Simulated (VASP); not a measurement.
# ScB2 (P6/mmm) in VASP: single point with LDA

Aim: the single point of ScB2 with LDA.

All numbers are computed with VASP 6.6.1; they aren't measurements. Logs are shortened: lines on timing, memory, paths and dates and some standing lists are left out, and cuts for length are marked.

### Step 1. The cell of the first run

The structure is hexagonal, space group P6/mmm (No. 191). Conventional cell: a = 3.150 Å, b = 3.150 Å, c = 3.520 Å, α = 90.00°, β = 90.00°, γ = 120.00°. Sc (site symmetry 6/mmm) has 12 B at 2.53 Å and 6 Sc at 3.15 Å within 3.3 Å. Within 2.4 Å of B (site symmetry -6m2) lie 3 B at 1.82 Å.

### Step 2. Single point, LDA

INCAR

```
SYSTEM = ScB2
PREC = Accurate ; ENCUT = 500
EDIFF = 1E-6 ; ISMEAR = 0
SIGMA = 0.05 ; LREAL = .False.
LASPH = .True. ; NELM = 120
ALGO = Normal ; ISIF = 2
LWAVE = .False. ; LCHARG = .True.
LELF = .True. ; LVHAR = .True.
NBANDS = 16 ; GGA_COMPAT = .False.
```

KPOINTS

```
regular mesh
0
Gamma
  12 12 10
  0 0 0
```

POSCAR

```
ScB2
1.0
    3.1500000000      0.0000000000      0.0000000000
   -1.5750000000      2.7279800219      0.0000000000
    0.0000000000      0.0000000000      3.5200000000
Sc B
1 2
Direct
    0.0000000000      0.0000000000      0.0000000000
    0.3333333333      0.6666666667      0.5000000000
    0.6666666667      0.3333333333      0.5000000000
```

Potentials or basis: VASP PAW LDA potentials, release 64 (Sc_sv, B).

On the command line:

```console
$ cat potpaw_LDA.64/Sc_sv/POTCAR potpaw_LDA.64/B/POTCAR > POTCAR
$ mpirun -np 1 vasp_std > vasp.out
```

OUTCAR:

```text
SYSTEM = ScB2
   PREC = Accurate
   ENCUT = 500
   EDIFF = 1E-6
   ISMEAR = 0
   LREAL = .False.
   LASPH = .True.
   NELM = 120
   ISIF = 2

 ion  position               nearest neighbor table
   1  0.000  0.000  0.000-   2 2.53   3 2.53   2 2.53   3 2.53   2 2.53   2 2.53   3 2.53   3 2.53
                             3 2.53   3 2.53   2 2.53   2 2.53
   2  0.333  0.667  0.500-   3 1.82   3 1.82   3 1.82   1 2.53   1 2.53   1 2.53   1 2.53   1 2.53
                             1 2.53
   3  0.667  0.333  0.500-   2 1.82   2 1.82   2 1.82   1 2.53   1 2.53   1 2.53   1 2.53   1 2.53
                             1 2.53

  LATTYP: Found a hexagonal cell.
 ALAT       =     3.1500000000
 C/A-ratio  =     1.1174603175

  Lattice vectors:

 A1 = (   3.1500000000,   0.0000000000,   0.0000000000)
 A2 = (  -1.5750000000,   2.7279800219,   0.0000000000)
 A3 = (   0.0000000000,   0.0000000000,   3.5200000000)

Analysis of symmetry for initial positions (statically):
=====================================================================
 Subroutine PRICEL returns:
 Original cell was already a primitive cell.

 Routine SETGRP: Setting up the symmetry group for a
 hexagonal supercell.

 Subroutine GETGRP returns: Found 24 space group operations
 (whereof 24 operations were pure point group operations)
 out of a pool of 24 trial point group operations.

The static configuration has the point symmetry D_6h.

Analysis of symmetry for dynamics (positions and initial velocities):
=====================================================================
 Subroutine PRICEL returns:
 Original cell was already a primitive cell.

 Routine SETGRP: Setting up the symmetry group for a
 hexagonal supercell.

 Subroutine GETGRP returns: Found 24 space group operations
 (whereof 24 operations were pure point group operations)
 out of a pool of 24 trial point group operations.

The dynamic configuration has the point symmetry D_6h.

 Subroutine INISYM returns: Found 24 space group operations
 (whereof 24 operations are pure point group operations),
 and found     1 'primitive' translations

----------------------------------------------------------------------------------------

                                     Primitive cell

  volume of cell :      30.2478

  direct lattice vectors                    reciprocal lattice vectors
     3.150000000  0.000000000  0.000000000     0.317460317  0.183285800  0.000000000
    -1.575000000  2.727980022  0.000000000     0.000000000  0.366571599  0.000000000
     0.000000000  0.000000000  3.520000000     0.000000000  0.000000000  0.284090909

  length of vectors
     3.150000000  3.150000000  3.520000000     0.366571599  0.366571599  0.284090909

  position of ions in fractional coordinates (direct lattice)
     0.000000000  0.000000000  0.000000000
     0.333333333  0.666666667  0.500000000
     0.666666667  0.333333333  0.500000000

  ion indices of the primitive-cell ions
   primitive index   ion index
                 1           1
                 2           2
                 3           3

----------------------------------------------------------------------------------------

 KPOINTS: regular mesh

Automatic generation of k-mesh.
 Grid dimensions read from file:
 generate k-points for:   12   12   10

 Generating k-lattice:

  Cartesian coordinates                     Fractional coordinates (reciprocal lattice)
     0.026455026  0.015273817  0.000000000     0.083333333  0.000000000  0.000000000
     0.000000000  0.030547633  0.000000000     0.000000000  0.083333333  0.000000000
     0.000000000  0.000000000  0.028409091     0.000000000  0.000000000  0.100000000

  Length of vectors
     0.030547633  0.030547633  0.028409091

  Shift w.r.t. Gamma in fractional coordinates (k-lattice)
     0.000000000  0.000000000  0.000000000

 Subroutine IBZKPT returns following result:
 ===========================================

 Found    114 irreducible k-points:

 Following reciprocal coordinates:
            Coordinates               Weight
  0.000000  0.000000  0.000000      1.000000
  0.083333  0.000000  0.000000      6.000000
  0.166667  0.000000  0.000000      6.000000
  0.250000  0.000000  0.000000      6.000000
  0.333333  0.000000  0.000000      6.000000
  0.416667 -0.000000  0.000000      6.000000
[... 16 lines left out ...]
  0.250000  0.000000  0.100000     12.000000
  0.333333  0.000000  0.100000     12.000000
 [... further k-points ...]
   k-points           NKPTS =    114   k-points in BZ     NKDIM =    114   number of bands    NBANDS=     16
   number of dos      NEDOS =    301   number of ions     NIONS =      3
   total plane-waves  NPLWV =  16128
   dimension x,y,z NGX =    24 NGY =   24 NGZ =   28
   dimension x,y,z NGXF=    48 NGYF=   48 NGZF=   56
   ions per type =               1   2
   NGX,Y,Z   is equivalent  to a cutoff of  12.67, 12.67, 13.22 a.u.
   NGXF,Y,Z  is equivalent  to a cutoff of  25.33, 25.33, 26.45 a.u.
 SYSTEM =  ScB2
   PREC   = accura    normal or accurate (medium, high low for compatibility)
   ISTART =      0    job   : 0-new  1-cont  2-samecut
   ICHARG =      2    charge: 1-file 2-atom 10-const
   ISPIN  =      1    spin polarized calculation?
   LNONCOLLINEAR =      F non collinear calculations
   LSORBIT =      F    spin-orbit coupling
   LASPH  =      T    aspherical Exc in radial PAW
   ENCUT  =  500.0 eV  36.75 Ry    6.06 a.u.   5.74  5.74  6.42*2*pi/ulx,y,z
   NELM   =    120;   NELMIN=  2; NELMDL= -5     # of ELM steps
   EDIFF  = 0.1E-05   stopping-criterion for ELM
   LREAL  =      F    real-space projection
   EDIFFG = 0.1E-04   stopping-criterion for IOM
   NSW    =      0    number of steps for IOM
   IBRION =     -1    ionic relax: 0-MD 1-quasi-New 2-CG
   NFREE  =      0    steps in history (QN), initial steepest desc. (CG)
   ISIF   =      2    stress and relaxation
   ISYM   =      2    0-nonsym 1-usesym 2-fastsym
   POTIM  = 0.5000    time-step for ionic-motion
   TEBEG  =    0.0;   TEEND  =   0.0 temperature during run
   PSTRESS=    0.0 pullay stress
   NELECT =      17.0000    total number of electrons
   NUPDOWN=      -1.0000    fix difference up-down
   EMIN   =  10.00;   EMAX   =-10.00  energy-range for DOS
   EFERMI =   0.00;   METHOD = LEGACY
   ISMEAR =     0;   SIGMA  =   0.05  broadening in eV -4-tet -1-fermi 0-gaus
   EFERMI_NEDOS =   21; number of points for ismear=-14 and -15
   IALGO  =     38    algorithm
   IMIX   =      4    mixing-type and parameters
     AMIX     =   0.40;   BMIX     =  1.00
     AMIX_MAG =   1.60;   BMIX_MAG =  1.00
  volume/ion in A,a.u.               =      10.08        68.04
  Fermi-wavevector in a.u.,A,eV,Ry     =   1.351013  2.553045 24.833861  1.825237
  Thomas-Fermi vector in A             =   2.478470
   LORBIT       =      0    0 simple, 1 ext, 2 COOP (PROOUT), +10 PAW based schemes
   GGA     = CA    functional components
   LHFCALC =     F    Hartree Fock is set to
   AEXX    =    0.0000 exact exchange contribution
   IVDW    =     0    specifies the selected vdW correction
   LEPSILON=     F    determine dielectric tensor
   LRPA    =     F    only Hartree local field effects (RPA)
 non-spin polarized calculation
 Gauss-broadening in eV      SIGMA  =   0.05
  energy-cutoff  :      500.00
  volume of cell :       30.25
 maximum number of plane-waves:       786
 NGX is ok and might be reduce to    24

 number of electron      17.0000002 magnetization

 Free energy of the ion-electron system (eV)
  ---------------------------------------------------
  ext. energy  EPLUGINS =         0.00000000
  ---------------------------------------------------
  free energy    TOTEN  =       -24.34964331 eV

  energy without entropy =      -24.34840555  energy(sigma->0) =      -24.34902443

 E-fermi :   5.8655     XC(G=0): -12.0937

 val. band max:        5.8639934219   @ k =   0.1667   0.1667   0.5000
 cond. band min:       5.8718424881   @ k =   0.2500   0.0000   0.0000
 fundamental gap:      0.0078490662
 Fermi energy:         5.8654960298

 k-point     1 :       0.0000    0.0000    0.0000
  band No.  band energies     occupation
      1     -41.7880      2.00000
      2     -20.8681      2.00000
      3     -20.5414      2.00000
      4     -20.5414      2.00000
      5      -5.5407      2.00000
      6       4.3803      2.00000
[... 8 lines left out ...]
     15      12.4339      0.00000
     16      12.9443      0.00000

 k-point     2 :       0.0833    0.0000    0.0000
  band No.  band energies     occupation
      1     -41.7832      2.00000
      2     -20.8618      2.00000
      3     -20.5776      2.00000
      4     -20.5493      2.00000
      5      -5.4142      2.00000
      6       4.3318      2.00000
[... 8 lines left out ...]
     15      13.1218      0.00000
     16      13.3945      0.00000

 k-point     3 :       0.1667    0.0000    0.0000
  band No.  band energies     occupation
      1     -41.7700      2.00000
      2     -20.8446      2.00000
      3     -20.6753      2.00000
      4     -20.5709      2.00000
      5      -5.0429      2.00000
      6       3.5531      2.00000
[... 8 lines left out ...]
     15      13.9876      0.00000
     16      14.5579      0.00000

 k-point     4 :       0.2500    0.0000    0.0000
  band No.  band energies     occupation
      1     -41.7519      2.00000
      2     -20.8210      2.00000
      3     -20.8061      2.00000
      4     -20.6002      2.00000
      5      -4.4483      2.00000
      6       2.2707      2.00000
[... 8 lines left out ...]
     15      13.5264      0.00000
     16      15.5047      0.00000
[... 324 lines left out ...]
 k-point    22 :       0.1667    0.0000    0.1000
  band No.  band energies     occupation
      1     -41.7689      2.00000
      2     -20.8623      2.00000
      3     -20.6734      2.00000
      4     -20.5695      2.00000
      5      -4.9423      2.00000
      6       3.5371      2.00000
[... 8 lines left out ...]
     15      13.9481      0.00000
     16      14.6629      0.00000

 k-point    23 :       0.2500    0.0000    0.1000
  band No.  band energies     occupation
      1     -41.7508      2.00000
      2     -20.8384      2.00000
      3     -20.8031      2.00000
      4     -20.5987      2.00000
      5      -4.3632      2.00000
      6       2.2746      2.00000
[... 8 lines left out ...]
     15      13.7484      0.00000
     16      15.7803      0.00000

 k-point    24 :       0.3333    0.0000    0.1000
  band No.  band energies     occupation
      1     -41.7327      2.00000
      2     -20.9314      2.00000
      3     -20.8129      2.00000
      4     -20.6276      2.00000
      5      -3.5930      2.00000
      6       0.9315      2.00000
[... 8 lines left out ...]
     15      13.5508      0.00000
     16      15.7806      0.00000

 [... further k-points ...]

------------------------ aborting loop because EDIFF is reached ----------------------------------------

  FORCE on cell =-STRESS in cart. coord.  units (eV):
  Direction    XX          YY          ZZ          XY          YZ          ZX
  --------------------------------------------------------------------------------------
  -------------------------------------------------------------------------------------
  Total       -1.7766431     -1.7766431     -1.6552177      0.0000000      0.0000000      0.0000000
  in kB      -94.1057983    -94.1057983    -87.6740961      0.0000000      0.0000000      0.0000000
  external PRESSURE =     -91.9618975 kB  Pullay stress =       0.0000000 kB

 VOLUME and BASIS-vectors are now :
 -----------------------------------------------------------------------------
  energy-cutoff  :      500.00
  volume of cell :       30.25
      direct lattice vectors                 reciprocal lattice vectors
     3.150000000  0.000000000  0.000000000     0.317460317  0.183285800  0.000000000
    -1.575000000  2.727980022  0.000000000     0.000000000  0.366571599  0.000000000
     0.000000000  0.000000000  3.520000000     0.000000000  0.000000000  0.284090909

 POSITION                                       TOTAL-FORCE (eV/Angst)
 -----------------------------------------------------------------------------------
      0.00000      0.00000      0.00000        -0.000000      0.000000     -0.000000
     -0.00000      1.81865      1.76000        -0.000000      0.000000     -0.000000
      1.57500      0.90933      1.76000         0.000000      0.000000      0.000000
 -----------------------------------------------------------------------------------
    total drift:                               -0.000000      0.000000     -0.000000

  FREE ENERGIE OF THE ION-ELECTRON SYSTEM (eV)
  ---------------------------------------------------
  free  energy   TOTEN  =       -24.3496433058 eV

  energy  without entropy=      -24.3484055507  energy(sigma->0) =      -24.34902443
```

Run time: 56 s. Hardware: 1 thread of Intel Xeon (Emerald Rapids), shared host; peak memory 0.17 GiB.

What came out:

* Free energy: -24.3496 eV
* Pressure: -9.2 GPa
* Band gap on the k mesh: zero (an odd number of electrons rules out a gap without spin polarisation)

Stress tensor (GPa, compression positive):
```
-9.41  0.00  0.00
 0.00 -9.41  0.00
 0.00  0.00 -8.77
```

Caveat: the cell stands under tension; an odd number of electrons without spin polarisation forces a metal; a magnetic or distorted state may lie lower.
